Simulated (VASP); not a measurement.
A run of VASP 6.6.1 is set up as follows.

POSCAR

```
MgO
1.0
    0.0000000000      2.0313250000      2.0313250000
    2.0313250000      0.0000000000      2.0313250000
    2.0313250000      2.0313250000      0.0000000000
Mg O
1 1
Direct
    0.0000000000      0.0000000000      0.0000000000
    0.5250000000      0.5000000000      0.4850000000
```

INCAR.step1

```
SYSTEM = MgO
  PREC = Accurate
  ENCUT = 520
  EDIFF = 1E-5
  ISMEAR = 0
  SIGMA = 0.01
  LREAL = .False.
  LASPH = .True.
  NELM = 120
  ALGO = Normal
  ISIF = 2
  LWAVE = .True.
  LCHARG = .False.
  NBANDS = 11
  GGA = PE
  GGA_COMPAT = .False.
```

The input INCAR.step2:

```
SYSTEM = MgO
  PREC = Accurate
  ENCUT = 520
  EDIFF = 1E-6
  ISMEAR = 0
  SIGMA = 0.01
  LREAL = .False.
  LASPH = .True.
  NELM = 120
  ALGO = Normal
  ISIF = 2
  LWAVE = .False.
  LCHARG = .False.
  GGA = PE
  LHFCALC = .True.
  AEXX = 1.0
  ALDAC = 0.0
  AGGAC = 0.0
  PRECFOCK = Normal
  NBANDS = 11
  ISTART = 1
  GGA_COMPAT = .False.
```

File KPOINTS:

```
regular mesh
0
Gamma
  3 3 3
  0 0 0
```

Potentials or basis: VASP PAW PBE potentials, release 64 (Mg, O).

Command:

```bash
$ cat potpaw_PBE.64/Mg/POTCAR potpaw_PBE.64/O/POTCAR > POTCAR
$ cp INCAR.step1 INCAR
$ mpirun -np 1 vasp_std > vasp.out
$ cp INCAR.step2 INCAR
$ mpirun -np 1 vasp_std > vasp.out
```

(1) Predict the pressure.

(2) Estimate the band gap on the k mesh.

(3) Predict the largest force.

## Answers

(1) 20.9 GPa.

(2) 17.38 eV, direct.

(3) 0.558 eV/Å.

Caveat: the k points lie up to 0.89 Å⁻¹ apart; the PAW data sets were made with another functional, which shifts forces and pressure a little.

Run time: the HF single point behind this (2 atoms in its input) took 2.4 min of wall time on one MPI rank of Intel Xeon 8259CL. The host was shared with other jobs, which can slow a run.
